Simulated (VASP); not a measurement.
# TiAl3 (P4/mmm) in VASP: single point with r2SCAN

Aim: the single point of TiAl3 with r2SCAN.

All numbers are computed with VASP 6.6.1; they aren't measurements. Logs are shortened: lines on timing, memory, paths and dates and some standing lists are left out, and cuts for length are marked.

### 1 The cell of the first run

The structure is tetragonal, space group P4/mmm (No. 123). The conventional cell has a = 4.074 Å, b = 4.074 Å, c = 4.015 Å, α = 90.00°, β = 90.00°, γ = 90.00°. Within 3.8 Å of Ti (site symmetry 4/mmm) lie 12 Al at 2.86 to 2.88 Å. Al (site symmetry 4/mmm) has 8 Al at 2.86 Å and 4 Ti at 2.88 Å within 3.8 Å. Within 3.8 Å of Al (site symmetry mmm) lie 4 Ti at 2.86 Å and 8 Al at 2.86 to 2.88 Å.

### 2 Single point, r2SCAN (strain +0.030 along x and y, +0.015 along z)

Input file POSCAR:

```
TiAl3
1.0
    4.0743413875      0.0000000000      0.0000000000
    0.0000000000      4.0743413875      0.0000000000
    0.0000000000      0.0000000000      4.0150063187
Ti Al
1 3
Direct
    0.0000000000      0.0000000000      0.0000000000
    0.5000000000      0.5000000000      0.0000000000
    0.5000000000      0.0000000000      0.5000000000
    0.0000000000      0.5000000000      0.5000000000
```

Input file INCAR.step1:

```
SYSTEM = TiAl3
ALGO = Normal
EDIFF = 1E-4
ENCUT = 520
GGA = PE
ISMEAR = 0
LASPH = .TRUE.
LCHARG = .FALSE.
LREAL = .FALSE.
LWAVE = .TRUE.
NBANDS = 18
NELM = 100
PREC = Accurate
SIGMA = 0.15
```

Input file INCAR.step2:

```
SYSTEM = TiAl3
ALGO = Normal
EDIFF = 1E-6
ENCUT = 520
ISIF = 2
ISMEAR = 0
ISTART = 1
LASPH = .TRUE.
LCHARG = .FALSE.
LMIXTAU = .TRUE.
LREAL = .FALSE.
LWAVE = .FALSE.
METAGGA = R2SCAN
NBANDS = 18
NELM = 100
PREC = Accurate
SIGMA = 0.15
```

Input file KPOINTS:

```
k-points
0
G
  12 12 12
  0 0 0
```

Potentials or basis: VASP PAW PBE potentials, release 64 (Ti_sv, Al).

Run with:

```bash
$ cat potpaw_PBE.64/Ti_sv/POTCAR potpaw_PBE.64/Al/POTCAR > POTCAR
$ cp INCAR.step1 INCAR
$ mpirun -np 1 vasp_std > vasp.out
$ cp INCAR.step2 INCAR
$ mpirun -np 1 vasp_std > vasp.out
```

OUTCAR:

```text
SYSTEM = TiAl3
   EDIFF = 1E-6
   ENCUT = 520
   ISIF = 2
   ISMEAR = 0
   ISTART = 1
   LASPH = .TRUE.
   LREAL = .FALSE.
   METAGGA = R2SCAN
   NELM = 100
   PREC = Accurate

 ion  position               nearest neighbor table
   1  0.000  0.000  0.000-   3 2.86   4 2.86   3 2.86   4 2.86   4 2.86   4 2.86   3 2.86   3 2.86
                             2 2.88   2 2.88   2 2.88   2 2.88
   2  0.500  0.500  0.000-   3 2.86   4 2.86   3 2.86   4 2.86   3 2.86   3 2.86   4 2.86   4 2.86
                             1 2.88   1 2.88   1 2.88   1 2.88
   3  0.500  0.000  0.500-   1 2.86   2 2.86   1 2.86   2 2.86   2 2.86   2 2.86   1 2.86   1 2.86
                             4 2.88   4 2.88   4 2.88   4 2.88
   4  0.000  0.500  0.500-   1 2.86   2 2.86   1 2.86   2 2.86   1 2.86   1 2.86   2 2.86   2 2.86
                             3 2.88   3 2.88   3 2.88   3 2.88

  LATTYP: Found a simple tetragonal cell.
 ALAT       =     4.0743413875
 C/A-ratio  =     0.9854368932

  Lattice vectors:

 A1 = (   4.0743413875,   0.0000000000,   0.0000000000)
 A2 = (   0.0000000000,   4.0743413875,   0.0000000000)
 A3 = (   0.0000000000,   0.0000000000,   4.0150063187)

Analysis of symmetry for initial positions (statically):
=====================================================================
 Subroutine PRICEL returns:
 Original cell was already a primitive cell.

 Routine SETGRP: Setting up the symmetry group for a
 simple tetragonal supercell.

 Subroutine GETGRP returns: Found 16 space group operations
 (whereof 16 operations were pure point group operations)
 out of a pool of 16 trial point group operations.

The static configuration has the point symmetry D_4h.

Analysis of symmetry for dynamics (positions and initial velocities):
=====================================================================
 Subroutine PRICEL returns:
 Original cell was already a primitive cell.

 Routine SETGRP: Setting up the symmetry group for a
 simple tetragonal supercell.

 Subroutine GETGRP returns: Found 16 space group operations
 (whereof 16 operations were pure point group operations)
 out of a pool of 16 trial point group operations.

The dynamic configuration has the point symmetry D_4h.

 Subroutine INISYM returns: Found 16 space group operations
 (whereof 16 operations are pure point group operations),
 and found     1 'primitive' translations

----------------------------------------------------------------------------------------

                                     Primitive cell

  volume of cell :      66.6501

  direct lattice vectors                    reciprocal lattice vectors
     4.074341387  0.000000000  0.000000000     0.245438441  0.000000000  0.000000000
     0.000000000  4.074341387  0.000000000     0.000000000  0.245438441  0.000000000
     0.000000000  0.000000000  4.015006319     0.000000000  0.000000000  0.249065611

  length of vectors
     4.074341387  4.074341387  4.015006319     0.245438441  0.245438441  0.249065611

  position of ions in fractional coordinates (direct lattice)
     0.000000000  0.000000000  0.000000000
     0.500000000  0.500000000  0.000000000
     0.500000000  0.000000000  0.500000000
     0.000000000  0.500000000  0.500000000

  ion indices of the primitive-cell ions
   primitive index   ion index
                 1           1
                 2           2
                 3           3
                 4           4

----------------------------------------------------------------------------------------

 KPOINTS: k-points

Automatic generation of k-mesh.
 Grid dimensions read from file:
 generate k-points for:   12   12   12

 Generating k-lattice:

  Cartesian coordinates                     Fractional coordinates (reciprocal lattice)
     0.020453203  0.000000000  0.000000000     0.083333333  0.000000000  0.000000000
     0.000000000  0.020453203  0.000000000     0.000000000  0.083333333  0.000000000
     0.000000000  0.000000000  0.020755468     0.000000000  0.000000000  0.083333333

  Length of vectors
     0.020453203  0.020453203  0.020755468

  Shift w.r.t. Gamma in fractional coordinates (k-lattice)
     0.000000000  0.000000000  0.000000000

 Subroutine IBZKPT returns following result:
 ===========================================

 Found    196 irreducible k-points:

 Following reciprocal coordinates:
            Coordinates               Weight
  0.000000  0.000000  0.000000      1.000000
  0.083333  0.000000  0.000000      4.000000
  0.166667  0.000000  0.000000      4.000000
  0.250000  0.000000  0.000000      4.000000
  0.333333  0.000000  0.000000      4.000000
  0.416667  0.000000  0.000000      4.000000
[... 16 lines left out ...]
  0.333333  0.333333  0.000000      4.000000
  0.416667  0.333333  0.000000      8.000000
 [... further k-points ...]
   k-points           NKPTS =    196   k-points in BZ     NKDIM =    196   number of bands    NBANDS=     18
   number of dos      NEDOS =    301   number of ions     NIONS =      4
   total plane-waves  NPLWV =  27000
   dimension x,y,z NGX =    30 NGY =   30 NGZ =   30
   dimension x,y,z NGXF=    60 NGYF=   60 NGZF=   60
   ions per type =               1   3
   NGX,Y,Z   is equivalent  to a cutoff of  12.24, 12.24, 12.42 a.u.
   NGXF,Y,Z  is equivalent  to a cutoff of  24.48, 24.48, 24.84 a.u.
 SYSTEM =  TiAl3
   PREC   = accura    normal or accurate (medium, high low for compatibility)
   ISTART =      1    job   : 0-new  1-cont  2-samecut
   ICHARG =      0    charge: 1-file 2-atom 10-const
   ISPIN  =      1    spin polarized calculation?
   LNONCOLLINEAR =      F non collinear calculations
   LSORBIT =      F    spin-orbit coupling
   LASPH  =      T    aspherical Exc in radial PAW
   ENCUT  =  520.0 eV  38.22 Ry    6.18 a.u.   7.58  7.58  7.47*2*pi/ulx,y,z
   NELM   =    100;   NELMIN=  2; NELMDL=  0     # of ELM steps
   EDIFF  = 0.1E-05   stopping-criterion for ELM
   LREAL  =      F    real-space projection
   EDIFFG = 0.1E-04   stopping-criterion for IOM
   NSW    =      0    number of steps for IOM
   IBRION =     -1    ionic relax: 0-MD 1-quasi-New 2-CG
   NFREE  =      0    steps in history (QN), initial steepest desc. (CG)
   ISIF   =      2    stress and relaxation
   ISYM   =      2    0-nonsym 1-usesym 2-fastsym
   POTIM  = 0.5000    time-step for ionic-motion
   TEBEG  =    0.0;   TEEND  =   0.0 temperature during run
   PSTRESS=    0.0 pullay stress
   NELECT =      21.0000    total number of electrons
   NUPDOWN=      -1.0000    fix difference up-down
   EMIN   =  10.00;   EMAX   =-10.00  energy-range for DOS
   EFERMI =   0.00;   METHOD = LEGACY
   ISMEAR =     0;   SIGMA  =   0.15  broadening in eV -4-tet -1-fermi 0-gaus
   EFERMI_NEDOS =   21; number of points for ismear=-14 and -15
   IALGO  =     38    algorithm
   IMIX   =      4    mixing-type and parameters
     AMIX     =   0.40;   BMIX     =  1.00
     AMIX_MAG =   1.60;   BMIX_MAG =  1.00
  volume/ion in A,a.u.               =      16.66       112.44
  Fermi-wavevector in a.u.,A,eV,Ry     =   1.113989  2.105134 16.884443  1.240972
  Thomas-Fermi vector in A             =   2.250579
   LORBIT       =      0    0 simple, 1 ext, 2 COOP (PROOUT), +10 PAW based schemes
   METAGGA = R2SCAN    functional components
   LHFCALC =     F    Hartree Fock is set to
   AEXX    =    0.0000 exact exchange contribution
   IVDW    =     0    specifies the selected vdW correction
   LEPSILON=     F    determine dielectric tensor
   LRPA    =     F    only Hartree local field effects (RPA)
 non-spin polarized calculation
 Gauss-broadening in eV      SIGMA  =   0.15
  energy-cutoff  :      520.00
  volume of cell :       66.65
 maximum number of plane-waves:      1820
   NGX = 15   NGY = 15   NGZ = 15

 number of electron      21.0000001 magnetization

 Free energy of the ion-electron system (eV)
  ---------------------------------------------------
  ext. energy  EPLUGINS =         0.00000000
  ---------------------------------------------------
  free energy    TOTEN  =       -34.70542175 eV

  energy without entropy =      -34.67717267  energy(sigma->0) =      -34.69129721

 E-fermi :   8.3868     XC(G=0): -11.2794

 val. band max:        8.3802544261   @ k =   0.3333   0.1667   0.3333
 cond. band min:       8.3900742393   @ k =   0.4167   0.0833   0.4167
 fundamental gap:      0.0098198132
 Fermi energy:         8.3867626347

 k-point     1 :       0.0000    0.0000    0.0000
  band No.  band energies     occupation
      1     -51.1352      2.00000
      2     -26.3836      2.00000
      3     -26.3836      2.00000
      4     -26.3719      2.00000
      5      -2.6635      2.00000
      6       5.2581      2.00000
[... 10 lines left out ...]
     17      14.0231      0.00000
     18      14.0233      0.00000

 k-point     2 :       0.0833    0.0000    0.0000
  band No.  band energies     occupation
      1     -51.1351      2.00000
      2     -26.3846      2.00000
      3     -26.3835      2.00000
      4     -26.3718      2.00000
      5      -2.5966      2.00000
      6       4.6072      2.00000
[... 10 lines left out ...]
     17      13.8933      0.00000
     18      13.9954      0.00000

 k-point     3 :       0.1667    0.0000    0.0000
  band No.  band energies     occupation
      1     -51.1350      2.00000
      2     -26.3873      2.00000
      3     -26.3833      2.00000
      4     -26.3716      2.00000
      5      -2.3970      2.00000
      6       3.5777      2.00000
[... 10 lines left out ...]
     17      13.4040      0.00000
     18      13.5358      0.00000

 k-point     4 :       0.2500    0.0000    0.0000
  band No.  band energies     occupation
      1     -51.1349      2.00000
      2     -26.3909      2.00000
      3     -26.3830      2.00000
      4     -26.3713      2.00000
      5      -2.0686      2.00000
      6       2.5321      2.00000
[... 375 lines left out ...]
      4     -26.3703      2.00000
      5      -0.1840      2.00000
      6       0.7632      2.00000
[... 10 lines left out ...]
     17      13.2509      0.00000
     18      13.6597      0.00000

 k-point    23 :       0.3333    0.3333    0.0000
  band No.  band energies     occupation
      1     -51.1344      2.00000
      2     -26.3935      2.00000
      3     -26.3932      2.00000
      4     -26.3703      2.00000
      5      -0.6364      2.00000
      6       2.3999      2.00000
[... 10 lines left out ...]
     17      12.7750      0.00000
     18      13.7111      0.00000

 k-point    24 :       0.4167    0.3333    0.0000
  band No.  band energies     occupation
      1     -51.1343      2.00000
      2     -26.3960      2.00000
      3     -26.3931      2.00000
      4     -26.3701      2.00000
      5      -0.1408      2.00000
      6       1.6330      2.00000
[... 10 lines left out ...]
     17      12.6667      0.00000
     18      13.8168      0.00000

 [... further k-points ...]
[... 5 lines left out ...]
  --------------------------------------------------------------------------------------
  -------------------------------------------------------------------------------------
  Total       -3.3167758     -3.3167758     -2.6515519      0.0000000      0.0000000      0.0000000
  in kB      -79.7307100    -79.7307100    -63.7396473      0.0000000      0.0000000      0.0000000
  external PRESSURE =     -74.4003558 kB  Pullay stress =       0.0000000 kB

 VOLUME and BASIS-vectors are now :
 -----------------------------------------------------------------------------
  energy-cutoff  :      520.00
  volume of cell :       66.65
      direct lattice vectors                 reciprocal lattice vectors
     4.074341387  0.000000000  0.000000000     0.245438441  0.000000000  0.000000000
     0.000000000  4.074341387  0.000000000     0.000000000  0.245438441  0.000000000
     0.000000000  0.000000000  4.015006319     0.000000000  0.000000000  0.249065611

 POSITION                                       TOTAL-FORCE (eV/Angst)
 -----------------------------------------------------------------------------------
      0.00000      0.00000      0.00000         0.000000      0.000000      0.000000
      2.03717      2.03717      0.00000         0.000000      0.000000      0.000000
      2.03717      0.00000      2.00750         0.000000      0.000000      0.000000
      0.00000      2.03717      2.00750         0.000000      0.000000      0.000000
 -----------------------------------------------------------------------------------
    total drift:                               -0.000000     -0.000000      0.000000

  FREE ENERGIE OF THE ION-ELECTRON SYSTEM (eV)
  ---------------------------------------------------
  free  energy   TOTEN  =       -34.7054217479 eV

  energy  without entropy=      -34.6771726714  energy(sigma->0) =      -34.69129721
```

Wall time 9.7 min (1 thread of AMD EPYC 7R32 (Zen 2), shared host); peak memory 0.31 GiB.

What came out:

```yaml
Free_energy: -34.7054 eV
Pressure: -7.4 GPa
Band_gap_on_the_k_mesh: zero (an odd number of electrons rules out a gap without spin polarisation)
```

Levels at points of the mesh, in eV from the Fermi level:
| k point | band 8 | band 9 | band 10 | band 11 | band 12 | band 13 |
| --- | --- | --- | --- | --- | --- | --- |
| (0.00, 0.00, 0.00) | -2.40 | -2.40 | -2.17 | 0.12 | 0.15 | 0.15 |
| (0.50, 0.00, 0.00) | -2.21 | -2.08 | 0.37 | 0.53 | 0.74 | 0.92 |
| (0.50, 0.50, 0.00) | -5.19 | -1.22 | -1.22 | 0.68 | 0.95 | 1.20 |
| (0.00, 0.00, 0.50) | -2.34 | -2.12 | 0.37 | 0.56 | 0.56 | 0.95 |
| (0.50, 0.00, 0.50) | -5.18 | -1.33 | -1.28 | 0.55 | 0.99 | 1.05 |
| (0.50, 0.50, 0.50) | -5.11 | -3.76 | -3.76 | -3.70 | 0.11 | 1.30 |

Caveat: the cell differs from its parent crystal (strain +0.030 along x and y, +0.015 along z); the cell stands under tension; the PAW data sets were made with another functional, which shifts forces and pressure a little.
